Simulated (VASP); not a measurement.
Wanted: the native input for a VASP 6.6.1 run.

```
Task                   : single point
Functional             : r2SCAN
Potentials or basis    : VASP PAW PBE potentials, release 64 (H, C, W_sv)
Cutoff                 : 520 eV
k mesh                 : 2 × 1 × 1
Occupations            : gaussian, width 0.05 eV
Spin                   : no spin polarisation
Dipole correction      : no
Further INCAR settings : LREAL = Auto; ALGO = Normal; EDIFF = 1e-06; NBANDS = 135
```

System: H22WC40, a slab with vacuum.

```
H C W
1.0
     5.04874    0.00000    0.00000
     0.00000   10.09749    0.00000
     0.00000    0.00000   16.19556
H C W
22 40 1
Direct
  0.42779 0.00000 0.06175
  0.07221 0.00000 0.06175
  0.92779 0.00000 0.06175
  0.57221 0.00000 0.06175
  0.42779 0.25000 0.06175
  0.07221 0.25000 0.06175
  0.92779 0.25000 0.06175
  0.57221 0.25000 0.06175
  0.42779 0.50000 0.06175
  0.07221 0.50000 0.06175
  0.92779 0.50000 0.06175
  0.57221 0.50000 0.06175
  0.42779 0.75000 0.06175
  0.07221 0.75000 0.06175
  0.92779 0.75000 0.06175
  0.57221 0.75000 0.06175
  0.25153 0.25391 0.37779
  0.74879 0.25416 0.37786
  0.24973 0.50226 0.37881
  0.75029 0.50224 0.37878
  0.24601 0.74721 0.37919
  0.75383 0.74710 0.37909
  0.25000 0.00000 0.10094
  0.75000 0.00000 0.10094
  0.25000 0.25000 0.10094
  0.75000 0.25000 0.10094
  0.25000 0.50000 0.10094
  0.75000 0.50000 0.10094
  0.25000 0.75000 0.10094
  0.75000 0.75000 0.10094
  0.25000 0.12500 0.15604
  0.75000 0.12500 0.15604
  0.25000 0.37500 0.15604
  0.75000 0.37500 0.15604
  0.25000 0.62500 0.15604
  0.75000 0.62500 0.15604
  0.25000 0.87500 0.15604
  0.75000 0.87500 0.15604
  0.00000 0.12681 0.20721
  0.50008 0.12505 0.20739
  0.00003 0.37561 0.21472
  0.50010 0.37547 0.21469
  0.00002 0.62486 0.20671
  0.49995 0.62493 0.20681
  0.00002 0.87429 0.21444
  0.50000 0.87457 0.21597
  0.00009 0.00679 0.26591
  0.49986 0.00732 0.26916
  0.00023 0.24328 0.26619
  0.50019 0.24292 0.26593
  0.00002 0.50851 0.26649
  0.50001 0.50841 0.26654
  0.99997 0.74113 0.26650
  0.50001 0.74105 0.26690
  0.25177 0.04791 0.31837
  0.74813 0.04758 0.31828
  0.25144 0.21030 0.31616
  0.74932 0.21031 0.31629
  0.24994 0.54371 0.31653
  0.75006 0.54369 0.31649
  0.24998 0.70555 0.31653
  0.75001 0.70538 0.31655
  0.99933 0.98804 0.40620
```

These files were run (other wordings do the same):

POSCAR

```
H22WC40
1.0
    5.0487420000      0.0000000000      0.0000000000
    0.0000000000     10.0974850000      0.0000000000
    0.0000000000      0.0000000000     16.1955610000
H C W
22 40 1
Direct
    0.4277869616      0.0000000000      0.0617453140
    0.0722132365      0.0000000000      0.0617453140
    0.9277869616      0.0000000000      0.0617453140
    0.5722132365      0.0000000000      0.0617453140
    0.4277869616      0.2499999752      0.0617453140
    0.0722132365      0.2499999752      0.0617453140
    0.9277869616      0.2499999752      0.0617453140
    0.5722132365      0.2499999752      0.0617453140
    0.4277869616      0.4999999505      0.0617453140
    0.0722132365      0.4999999505      0.0617453140
    0.9277869616      0.4999999505      0.0617453140
    0.5722132365      0.4999999505      0.0617453140
    0.4277869616      0.7500000248      0.0617453140
    0.0722132365      0.7500000248      0.0617453140
    0.9277869616      0.7500000248      0.0617453140
    0.5722132365      0.7500000248      0.0617453140
    0.2515280044      0.2539077800      0.3777895684
    0.7487940560      0.2541598230      0.3778592171
    0.2497319134      0.5022610086      0.3788121325
    0.7502884877      0.5022358538      0.3787799632
    0.2460145517      0.7472140835      0.3791855064
    0.7538297659      0.7471049474      0.3790882576
    0.2500000990      0.0000000000      0.1009350649
    0.7500000990      0.0000000000      0.1009350649
    0.2500000990      0.2499999752      0.1009350649
    0.7500000990      0.2499999752      0.1009350649
    0.2500000990      0.4999999505      0.1009350649
    0.7500000990      0.4999999505      0.1009350649
    0.2500000990      0.7500000248      0.1009350649
    0.7500000990      0.7500000248      0.1009350649
    0.2500000990      0.1250000371      0.1560427576
    0.7500000990      0.1250000371      0.1560427576
    0.2500000990      0.3750000124      0.1560427576
    0.7500000990      0.3750000124      0.1560427576
    0.2500000990      0.6249999876      0.1560427576
    0.7500000990      0.6249999876      0.1560427576
    0.2500000990      0.8749999629      0.1560427576
    0.7500000990      0.8749999629      0.1560427576
    0.0000017826      0.1268060314      0.2072088766
    0.5000835852      0.1250469795      0.2073854064
    0.0000305026      0.3756063020      0.2147185269
    0.5000968558      0.3754715159      0.2146870368
    0.0000162417      0.6248631219      0.2067094187
    0.4999520673      0.6249347238      0.2068146945
    0.0000168359      0.8742887957      0.2144409817
    0.4999990097      0.8745724307      0.2159721420
    0.0000909137      0.0067920873      0.2659116902
    0.4998623419      0.0073221203      0.2691596173
    0.0002305525      0.2432845407      0.2661886180
    0.5001915329      0.2429150427      0.2659261386
    0.0000158455      0.5085084058      0.2664934546
    0.5000140629      0.5084121442      0.2665385904
   -0.0000277297      0.7411261319      0.2664961714
    0.5000093092      0.7410506676      0.2669012206
    0.2517708372      0.0479070779      0.3183737198
    0.7481261669      0.0475837300      0.3182825837
    0.2514362984      0.2103048432      0.3161584832
    0.7493232968      0.2103149448      0.3162906799
    0.2499394899      0.5437108349      0.3165280906
    0.7500551623      0.5436913251      0.3164919079
    0.2499818767      0.7055481637      0.3165314249
    0.7500088141      0.7053758436      0.3165454411
    0.9993340915      0.9880394970      0.4062045767
```

INCAR.step1

```
PREC = Accurate
ENCUT = 520
ISMEAR = 0
SIGMA = 0.05
LREAL = Auto
LASPH = T
NELM = 100
NBANDS = 135
GGA = PE
ALGO = Normal
EDIFF = 1E-4
LWAVE = T
LCHARG = F
```

INCAR.step2

```
PREC = Accurate
ENCUT = 520
EDIFF = 1E-6
ISMEAR = 0
SIGMA = 0.05
LREAL = Auto
LASPH = T
NELM = 100
ALGO = Normal
ISIF = 2
LWAVE = F
LCHARG = T
METAGGA = R2SCAN
LMIXTAU = T
LELF = T
LVHAR = T
NBANDS = 135
ISTART = 1
```

KPOINTS

```
regular mesh
0
Gamma
  2 1 1
```

Potentials or basis: VASP PAW PBE potentials, release 64 (H, C, W_sv).

Command:

```console
$ cat potpaw_PBE.64/H/POTCAR potpaw_PBE.64/C/POTCAR potpaw_PBE.64/W_sv/POTCAR > POTCAR
$ cp INCAR.step1 INCAR
$ mpirun -np 1 vasp_std > vasp.out
$ cp INCAR.step2 INCAR
$ mpirun -np 1 vasp_std > vasp.out
```

Results of the run:

```json
{"Largest force": "9.148 eV/Å", "Band gap on the k mesh": "0.21 eV"}
```

Caveat: the k points lie up to 0.62 Å⁻¹ apart; there is no dipole correction, which matters where the two faces differ; the PAW data sets were made with another functional, which shifts forces and pressure a little; spin-orbit coupling is left out, which moves the levels of the heavy elements.

It took 49 min on 1 thread of Oxide Virtual Turin-like Processor, on a shared host, peak memory 0.92 GiB.
